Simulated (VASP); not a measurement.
Input of a VASP 6.6.1 run:

File INCAR:

```
  PREC = Accurate
  ENCUT = 520
  EDIFF = 1E-6
  ISMEAR = -1
  SIGMA = 0.01
  LREAL = Auto
  LASPH = True
  NELM = 120
  ALGO = Normal
  ISIF = 2
  LWAVE = False
  LCHARG = True
  GGA = PE
  LELF = True
  LVHAR = True
  NELECT = 130.0
  NBANDS = 87
  GGA_COMPAT = False
```

File KPOINTS:

```
Automatic mesh
0
Gamma
  1 1 1
  0.25 0.25 0.25
```

The input POSCAR:

```
ZrSi15C15
1.0
    6.1879230300      0.0000000600      0.0000000000
   -3.0939615600      5.3588985100      0.0000000000
    0.0000000000      0.0000000000     10.1287833600
Si Zr C
15 1 15
Direct
    0.3354821614      0.1681018922      0.9388894660
   -0.0004005832     -0.0022213520      0.6918917851
    0.0012534600      0.0047907233      0.1839168569
    0.3344310600      0.6674474191      0.9387568736
    0.1637574872      0.8323522048      0.4352536572
   -0.0002393864      0.4973729200      0.6912734483
    0.0013427512      0.5075334035      0.1852286630
    0.8344476647      0.1669225398      0.9379371305
    0.6852724676      0.3331826411      0.4334102966
    0.5048281746      0.0001770830      0.6888164898
    0.4956744858      0.0039843953      0.1859236132
    0.8368106284      0.6690447567      0.9393759015
    0.6849399735      0.8610862755      0.4323501495
    0.5102174313      0.5028902795      0.7040759730
    0.5015626142      0.5066384379      0.1822053977
    0.2199560250      0.3536950706      0.4469421291
    0.3371146969      0.1642395313      0.7472534194
    0.1674641224      0.3412928956      0.2406134985
    0.0016312369      0.0022543812     -0.0013028218
    0.3353123410      0.6646882700      0.7475636245
    0.1642661182      0.8390489168      0.2497162700
   -0.0051250362      0.5108187802      0.5060725279
   -0.0003970482      0.5011264899     -0.0013388577
    0.8358352450      0.1645576882      0.7504611097
    0.6656576957      0.3412772152      0.2493854306
    0.4949993103     -0.0000020582      0.5016336928
    0.5007193047      0.0014933983     -0.0003617414
    0.8407814515      0.6673117513      0.7519480602
    0.6646989194      0.8387550075      0.2476717006
    0.9922084442      0.9776477257      0.5080089895
    0.5029242707      0.5033196588     -0.0023319681
```

Potentials or basis: VASP PAW PBE potentials, release 64 (Si, Zr_sv, C).

Command:

```sh
$ cat potpaw_PBE.64/Si/POTCAR potpaw_PBE.64/Zr_sv/POTCAR potpaw_PBE.64/C/POTCAR > POTCAR
$ mpirun -np 1 vasp_std > vasp.out
```

**Question.** Predict the largest force.

**Answer.** 0.854 eV/Å.

Forces on the atoms (eV/Å):
```
Si  -0.075  0.058 -0.083
Si   0.103 -0.023  0.108
Si  -0.078  0.054  0.083
Si  -0.131  0.020  0.019
Si   0.290 -0.136 -0.095
Si   0.070 -0.111 -0.060
Si  -0.082  0.054 -0.183
Si  -0.115  0.110 -0.020
Si   0.074 -0.054  0.230
Si   0.092 -0.075 -0.098
Si  -0.039  0.035  0.036
Si  -0.047  0.019 -0.011
Si   0.112 -0.005  0.041
Si   0.177 -0.070 -0.194
Si  -0.028  0.043 -0.001
Zr   0.416  0.740 -0.089
C   -0.248  0.079  0.105
C    0.068 -0.297  0.015
C    0.022 -0.077 -0.023
C   -0.109  0.280 -0.058
C    0.149 -0.080 -0.018
C   -0.208 -0.227  0.115
C    0.122 -0.011  0.120
C   -0.183  0.110  0.018
C    0.033 -0.212 -0.057
C    0.155  0.068 -0.056
C    0.063 -0.006 -0.009
C   -0.173  0.062  0.043
C    0.199 -0.073  0.169
C   -0.698 -0.194 -0.075
C    0.071 -0.081  0.029
```

Caveat: the k points lie up to 0.59 Å⁻¹ apart; the cell carries a net charge on a neutralising background, which shifts energy and pressure.

Timing: the PBE single point behind this (31 atoms in its input) took 7.6 min (wall time) on one MPI rank of Intel Xeon 8481C. The host was shared with other jobs.
